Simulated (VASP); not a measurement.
# C (Pm-3m) in VASP: further runs

The runs below take C through electric field gradients, with PBE.

Everything below comes from runs of VASP 6.6.1. Logs are shortened: lines on timing, memory, paths and dates and some standing lists are left out, and cuts for length are marked.

## 1. The cell of the first run

It takes space group Pm-3m (No. 221, cubic). Conventional cell: a = 1.776 Å, b = 1.776 Å, c = 1.776 Å, α = 90.00°, β = 90.00°, γ = 90.00°. C (site symmetry m-3m) has 6 C at 1.78 Å within 2.4 Å.

## 2. Electric field gradients, PBE

Input file INCAR:

```
SYSTEM = C
  PREC = Accurate
  ENCUT = 520
  EDIFF = 1E-8
  ISMEAR = -1
  SIGMA = 0.03
  LREAL = .FALSE.
  LASPH = .TRUE.
  NELM = 100
  ALGO = Normal
  ISIF = 2
  LWAVE = .FALSE.
  LCHARG = .FALSE.
  GGA = PE
  LEFG = .TRUE.
  NBANDS = 8
```

Input file KPOINTS:

```
regular mesh
0
G
  15 15 15
  0 0 0
```

Input file POSCAR:

```
C
1.0
    1.7755632117      0.0000000000      0.0000000000
    0.0000000000      1.7755632117      0.0000000000
    0.0000000000      0.0000000000      1.7755632117
C
1
Direct
    0.0000000000      0.0000000000      0.0000000000
```

Potentials or basis: VASP PAW PBE potentials, release 64 (C).

Command:

```sh
cat potpaw_PBE.64/C/POTCAR > POTCAR
mpirun -np 1 vasp_std > vasp.out
```

OUTCAR:

```text
SYSTEM = C
   PREC = Accurate
   ENCUT = 520
   EDIFF = 1E-8
   ISMEAR = -1
   LREAL = .FALSE.
   LASPH = .TRUE.
   NELM = 100
   ISIF = 2
   GGA = PE

 ion  position               nearest neighbor table
   1  0.000  0.000  0.000-

  LATTYP: Found a simple cubic cell.
 ALAT       =     1.7755632117

  Lattice vectors:

 A1 = (   1.7755632117,   0.0000000000,   0.0000000000)
 A2 = (   0.0000000000,   1.7755632117,   0.0000000000)
 A3 = (   0.0000000000,   0.0000000000,   1.7755632117)

Analysis of symmetry for initial positions (statically):
=====================================================================
 Subroutine PRICEL returns:
 Original cell was already a primitive cell.

 Routine SETGRP: Setting up the symmetry group for a
 simple cubic supercell.

 Subroutine GETGRP returns: Found 48 space group operations
 (whereof 48 operations were pure point group operations)
 out of a pool of 48 trial point group operations.

The static configuration has the point symmetry O_h .

Analysis of symmetry for dynamics (positions and initial velocities):
=====================================================================
 Subroutine PRICEL returns:
 Original cell was already a primitive cell.

 Routine SETGRP: Setting up the symmetry group for a
 simple cubic supercell.

 Subroutine GETGRP returns: Found 48 space group operations
 (whereof 48 operations were pure point group operations)
 out of a pool of 48 trial point group operations.

The dynamic configuration has the point symmetry O_h .

 Subroutine INISYM returns: Found 48 space group operations
 (whereof 48 operations are pure point group operations),
 and found     1 'primitive' translations

----------------------------------------------------------------------------------------

                                     Primitive cell

  volume of cell :       5.5977

  direct lattice vectors                    reciprocal lattice vectors
     1.775563212  0.000000000  0.000000000     0.563201576  0.000000000  0.000000000
     0.000000000  1.775563212  0.000000000     0.000000000  0.563201576  0.000000000
     0.000000000  0.000000000  1.775563212     0.000000000  0.000000000  0.563201576

  length of vectors
     1.775563212  1.775563212  1.775563212     0.563201576  0.563201576  0.563201576

  position of ions in fractional coordinates (direct lattice)
     0.000000000  0.000000000  0.000000000

  ion indices of the primitive-cell ions
   primitive index   ion index
                 1           1

----------------------------------------------------------------------------------------

 KPOINTS: regular mesh

Automatic generation of k-mesh.
 Grid dimensions read from file:
 generate k-points for:   15   15   15

 Generating k-lattice:

  Cartesian coordinates                     Fractional coordinates (reciprocal lattice)
     0.037546772  0.000000000  0.000000000     0.066666667  0.000000000  0.000000000
     0.000000000  0.037546772  0.000000000     0.000000000  0.066666667  0.000000000
     0.000000000  0.000000000  0.037546772     0.000000000  0.000000000  0.066666667

  Length of vectors
     0.037546772  0.037546772  0.037546772

  Shift w.r.t. Gamma in fractional coordinates (k-lattice)
     0.000000000  0.000000000  0.000000000

 Subroutine IBZKPT returns following result:
 ===========================================

 Found    120 irreducible k-points:

 Following reciprocal coordinates:
            Coordinates               Weight
  0.000000  0.000000  0.000000      1.000000
  0.066667  0.000000  0.000000      6.000000
  0.133333  0.000000  0.000000      6.000000
  0.200000  0.000000  0.000000      6.000000
  0.266667  0.000000  0.000000      6.000000
  0.333333  0.000000  0.000000      6.000000
[... 16 lines left out ...]
  0.266667  0.200000  0.000000     24.000000
  0.333333  0.200000  0.000000     24.000000
 [... further k-points ...]
   k-points           NKPTS =    120   k-points in BZ     NKDIM =    120   number of bands    NBANDS=      8
   number of dos      NEDOS =    301   number of ions     NIONS =      1
   total plane-waves  NPLWV =   2744
   dimension x,y,z NGX =    14 NGY =   14 NGZ =   14
   dimension x,y,z NGXF=    28 NGYF=   28 NGZF=   28
   ions per type =               1
   NGX,Y,Z   is equivalent  to a cutoff of  13.11, 13.11, 13.11 a.u.
   NGXF,Y,Z  is equivalent  to a cutoff of  26.22, 26.22, 26.22 a.u.
 SYSTEM =  C
   PREC   = accura    normal or accurate (medium, high low for compatibility)
   ISTART =      0    job   : 0-new  1-cont  2-samecut
   ICHARG =      2    charge: 1-file 2-atom 10-const
   ISPIN  =      1    spin polarized calculation?
   LNONCOLLINEAR =      F non collinear calculations
   LSORBIT =      F    spin-orbit coupling
   LASPH  =      T    aspherical Exc in radial PAW
   ENCUT  =  520.0 eV  38.22 Ry    6.18 a.u.   3.30  3.30  3.30*2*pi/ulx,y,z
   NELM   =    100;   NELMIN=  2; NELMDL= -5     # of ELM steps
   EDIFF  = 0.1E-07   stopping-criterion for ELM
   LREAL  =      F    real-space projection
   EDIFFG = 0.1E-06   stopping-criterion for IOM
   NSW    =      0    number of steps for IOM
   IBRION =     -1    ionic relax: 0-MD 1-quasi-New 2-CG
   NFREE  =      0    steps in history (QN), initial steepest desc. (CG)
   ISIF   =      2    stress and relaxation
   ISYM   =      2    0-nonsym 1-usesym 2-fastsym
   POTIM  = 0.5000    time-step for ionic-motion
   TEBEG  =    0.0;   TEEND  =   0.0 temperature during run
   PSTRESS=    0.0 pullay stress
   NELECT =       4.0000    total number of electrons
   NUPDOWN=      -1.0000    fix difference up-down
   EMIN   =  10.00;   EMAX   =-10.00  energy-range for DOS
   EFERMI =   0.00;   METHOD = LEGACY
   ISMEAR =    -1;   SIGMA  =   0.03  broadening in eV -4-tet -1-fermi 0-gaus
   EFERMI_NEDOS =   21; number of points for ismear=-14 and -15
   IALGO  =     38    algorithm
   IMIX   =      4    mixing-type and parameters
     AMIX     =   0.40;   BMIX     =  1.00
     AMIX_MAG =   1.60;   BMIX_MAG =  1.00
  volume/ion in A,a.u.               =       5.60        37.78
  Fermi-wavevector in a.u.,A,eV,Ry     =   1.463610  2.765822 29.145776  2.142154
  Thomas-Fermi vector in A             =   2.579684
   LORBIT       =      0    0 simple, 1 ext, 2 COOP (PROOUT), +10 PAW based schemes
   GGA     = PE    functional components
   LHFCALC =     F    Hartree Fock is set to
   AEXX    =    0.0000 exact exchange contribution
   IVDW    =     0    specifies the selected vdW correction
   LEPSILON=     F    determine dielectric tensor
   LRPA    =     F    only Hartree local field effects (RPA)
 non-spin polarized calculation
  energy-cutoff  :      520.00
  volume of cell :        5.60
 maximum number of plane-waves:       159
 NGX is ok and might be reduce to    14
   NGX =  7   NGY =  7   NGZ =  7

 number of electron       4.0000000 magnetization

 Free energy of the ion-electron system (eV)
  ---------------------------------------------------
  ext. energy  EPLUGINS =         0.00000000
  ---------------------------------------------------
  free energy    TOTEN  =        -6.46588243 eV

  energy without entropy =       -6.46448049  energy(sigma->0) =       -6.46518146

 E-fermi :  10.6593     XC(G=0): -13.8107

 val. band max:       10.6395272408   @ k =   0.2667   0.2667   0.2000
 cond. band min:      10.6763899082   @ k =   0.4667   0.4000   0.2000
 fundamental gap:      0.0368626674
 Fermi energy:        10.6592895599

 k-point     1 :       0.0000    0.0000    0.0000
  band No.  band energies     occupation
      1     -11.2637      2.00000
      2      20.1028      0.00000
      3      20.1028      0.00000
      4      20.1028      0.00000
      5      36.2703      0.00000
      6      36.2703      0.00000
      7      41.8112      0.00000
      8      66.6896      0.00000

 k-point     2 :       0.0667    0.0000    0.0000
  band No.  band energies     occupation
      1     -11.0900      2.00000
      2      18.8475      0.00000
      3      20.2171      0.00000
      4      20.2171      0.00000
      5      36.4655      0.00000
      6      37.6258      0.00000
      7      41.8100      0.00000
      8      65.5891      0.00000
[... 221 lines left out ...]
 k-point    23 :       0.2667    0.2000    0.0000
  band No.  band energies     occupation
      1      -6.9579      2.00000
      2       9.7733      2.00000
      3      15.7038      0.00000
      4      22.6500      0.00000
      5      36.5641      0.00000
      6      43.9501      0.00000
      7      50.6790      0.00000
      8      54.2868      0.00000

 k-point    24 :       0.3333    0.2000    0.0000
  band No.  band energies     occupation
      1      -5.4296      2.00000
      2       6.7765      2.00000
      3      16.4881      0.00000
      4      23.2991      0.00000
      5      34.3620      0.00000
      6      45.2560      0.00000
      7      52.2572      0.00000
      8      53.1091      0.00000

 [... further k-points ...]

------------------------ aborting loop because EDIFF is reached ----------------------------------------

  FORCE on cell =-STRESS in cart. coord.  units (eV):
  Direction    XX          YY          ZZ          XY          YZ          ZX
  --------------------------------------------------------------------------------------
  -------------------------------------------------------------------------------------
  Total        0.0038213      0.0038213      0.0038213      0.0000000      0.0000000     -0.0000000
  in kB        1.0937302      1.0937302      1.0937302      0.0000000      0.0000000     -0.0000000
  external PRESSURE =       1.0937302 kB  Pullay stress =       0.0000000 kB

 VOLUME and BASIS-vectors are now :
 -----------------------------------------------------------------------------
  energy-cutoff  :      520.00
  volume of cell :        5.60
      direct lattice vectors                 reciprocal lattice vectors
     1.775563212  0.000000000  0.000000000     0.563201576  0.000000000  0.000000000
     0.000000000  1.775563212  0.000000000     0.000000000  0.563201576  0.000000000
     0.000000000  0.000000000  1.775563212     0.000000000  0.000000000  0.563201576

 POSITION                                       TOTAL-FORCE (eV/Angst)
 -----------------------------------------------------------------------------------
      0.00000      0.00000      0.00000         0.000000      0.000000      0.000000
 -----------------------------------------------------------------------------------
    total drift:                                0.000000     -0.000000     -0.000000

  FREE ENERGIE OF THE ION-ELECTRON SYSTEM (eV)
  ---------------------------------------------------
  free  energy   TOTEN  =        -6.4658824275 eV

  energy  without entropy=       -6.4644804870  energy(sigma->0) =       -6.46518146

 Electric field gradients (V/A^2)
---------------------------------------------------------------------
 ion       V_xx      V_yy      V_zz      V_xy      V_xz      V_yz
---------------------------------------------------------------------
   1      -0.000     0.000    -0.000    -0.000     0.000     0.000
---------------------------------------------------------------------

 Electric field gradients after diagonalization (V/A^2)
 (convention: |V_zz| > |V_xx| > |V_yy|)
----------------------------------------------------------------------
 ion       V_xx      V_yy      V_zz     asymmetry (V_yy - V_xx)/ V_zz
----------------------------------------------------------------------
   1      -0.000     0.000    -0.000      -0.334
----------------------------------------------------------------------

           NMR quadrupolar parameters

 Cq : quadrupolar parameter    Cq=e*Q*V_zz/h
 eta: asymmetry parameters     (V_yy - V_xx)/ V_zz
 Q  : nuclear electric quadrupole moment in mb (millibarn)
----------------------------------------------------------------------
 ion       Cq(MHz)       eta       Q (mb)
----------------------------------------------------------------------
   1      -0.000      -0.334       1.000
----------------------------------------------------------------------
```

Wall time 1.7 s (1 thread of Intel Xeon 6975P-C (Granite Rapids), shared host); peak memory 0.11 GiB.

Results:

- Free energy: -6.4659 eV
- Pressure: 0.1 GPa
- Band gap on the k mesh: zero (bands 2 and 3 overlap by 11.52 eV)
- Largest electric field gradient by atom: zero within the noise of the run

Levels at points of the mesh, in eV from the Fermi level:
```tsv
k point	band 1	band 2	band 3	band 4	band 5	band 6
(0.00, 0.00, 0.00)	-21.92	9.44	9.44	9.44	25.61	25.61
```

## 3. Electric field gradients, PBE (5.37 Å³/atom)

This run uses another cell than the first one, of 5.37 Å³/atom.

Input file INCAR:

```
ALGO     = Normal         # electronic algorithm
EDIFF    = 1E-8           # SCF threshold, eV
ENCUT    = 520            # plane-wave cutoff, eV
GGA      = PE             # functional
ISIF     = 2              # what is computed and relaxed
ISMEAR   = -1             # smearing method
LASPH    = T              # aspherical terms in the spheres
LCHARG   = F              # write CHGCAR
LEFG     = T            
LREAL    = F              # projectors in reciprocal space
LWAVE    = F              # write WAVECAR
NBANDS   = 8              # bands
NELM     = 80             # most SCF steps
PREC     = Accurate       # precision mode
SIGMA    = 0.03           # smearing width, eV
```

Input file KPOINTS:

```
k-points
0
Gamma
  15 15 15
```

Input file POSCAR:

```
C
1.0
    1.7515661725      0.0000000000      0.0000000000
    0.0000000000      1.7515661725      0.0000000000
    0.0000000000      0.0000000000      1.7515661725
C
1
Direct
    0.0000000000      0.0000000000      0.0000000000
```

Potentials or basis: VASP PAW PBE potentials, release 64 (C).

Command:

```sh
cat potpaw_PBE.64/C/POTCAR > POTCAR
mpirun -np 1 vasp_std > vasp.out
```

OUTCAR:

```text
EDIFF = 1E-8
   ENCUT = 520
   GGA = PE
   ISIF = 2
   ISMEAR = -1
   LASPH = T
   LREAL = F
   NELM = 80
   PREC = Accurate

 ion  position               nearest neighbor table
   1  0.000  0.000  0.000-

  LATTYP: Found a simple cubic cell.
 ALAT       =     1.7515661725

  Lattice vectors:

 A1 = (   1.7515661725,   0.0000000000,   0.0000000000)
 A2 = (   0.0000000000,   1.7515661725,   0.0000000000)
 A3 = (   0.0000000000,   0.0000000000,   1.7515661725)
[... 469 lines left out ...]
    total drift:                               -0.000000     -0.000000     -0.000000

  FREE ENERGIE OF THE ION-ELECTRON SYSTEM (eV)
  ---------------------------------------------------
  free  energy   TOTEN  =        -6.4563824540 eV

  energy  without entropy=       -6.4550733854  energy(sigma->0) =       -6.45572792

 Electric field gradients (V/A^2)
---------------------------------------------------------------------
 ion       V_xx      V_yy      V_zz      V_xy      V_xz      V_yz
---------------------------------------------------------------------
   1      -0.000    -0.000     0.000     0.000     0.000    -0.000
---------------------------------------------------------------------

 Electric field gradients after diagonalization (V/A^2)
 (convention: |V_zz| > |V_xx| > |V_yy|)
----------------------------------------------------------------------
 ion       V_xx      V_yy      V_zz     asymmetry (V_yy - V_xx)/ V_zz
----------------------------------------------------------------------
   1      -0.000    -0.000     0.000       0.241
----------------------------------------------------------------------

           NMR quadrupolar parameters

 Cq : quadrupolar parameter    Cq=e*Q*V_zz/h
 eta: asymmetry parameters     (V_yy - V_xx)/ V_zz
 Q  : nuclear electric quadrupole moment in mb (millibarn)
----------------------------------------------------------------------
 ion       Cq(MHz)       eta       Q (mb)
----------------------------------------------------------------------
   1       0.000       0.241       1.000
----------------------------------------------------------------------
```

OSZICAR:

```text
N       E                     dE             d eps       ncg     rms          rms(c)
DAV:   1    -0.466196010529E+01   -0.46620E+01   -0.26647E+03  2240   0.505E+02
DAV:   2    -0.646868776641E+01   -0.18067E+01   -0.17503E+01  2440   0.300E+01
DAV:   3    -0.647233605112E+01   -0.36483E-02   -0.36217E-02  2344   0.144E+00
DAV:   4    -0.647233659890E+01   -0.54778E-06   -0.54762E-06  2848   0.160E-02
DAV:   5    -0.647233659795E+01    0.94491E-09   -0.23714E-10  2352   0.685E-05    0.206E+00
DAV:   6    -0.645788074707E+01    0.14456E-01   -0.12785E-02  2088   0.740E-01    0.129E+00
DAV:   7    -0.645623639606E+01    0.16444E-02   -0.18054E-02  2080   0.942E-01    0.164E-01
DAV:   8    -0.645638360763E+01   -0.14721E-03   -0.27477E-04  2144   0.133E-01    0.183E-02
DAV:   9    -0.645638179110E+01    0.18165E-05   -0.18279E-05  2376   0.295E-02    0.888E-03
DAV:  10    -0.645638249648E+01   -0.70538E-06   -0.41740E-07  2248   0.558E-03    0.922E-04
DAV:  11    -0.645638247916E+01    0.17317E-07   -0.25498E-08  2384   0.137E-03    0.194E-04
DAV:  12    -0.645638245509E+01    0.24078E-07   -0.11943E-09  1568   0.317E-04    0.281E-05
DAV:  13    -0.645638245401E+01    0.10776E-08   -0.18057E-11  1080   0.363E-05
   1 F= -.64563825E+01 E0= -.64557279E+01  d E =-.130907E-02
```

stdout:

```text
POSCAR found type information on POSCAR C
 POSCAR found :  1 types and       1 ions
 scaLAPACK will be used
 LDA part: xc-table for (Slater+PW92), standard interpolation
 POSCAR, INCAR and KPOINTS ok, starting setup
 FFT: planning ... GRIDC
 FFT: planning ... GRID_SOFT
 FFT: planning ... GRID
 WAVECAR not read
 entering main loop
ion   1
```

Wall time 1.6 s (1 thread of Intel Xeon 6975P-C (Granite Rapids), shared host); peak memory 0.1 GiB.

Results:

```yaml
Free_energy: -6.4564 eV
Pressure: 13.6 GPa
Band_gap_on_the_k_mesh: zero (bands 2 and 3 overlap by 11.65 eV)
Largest_electric_field_gradient_by_atom: zero within the noise of the run
```

Caveat: the cell stands under pressure.
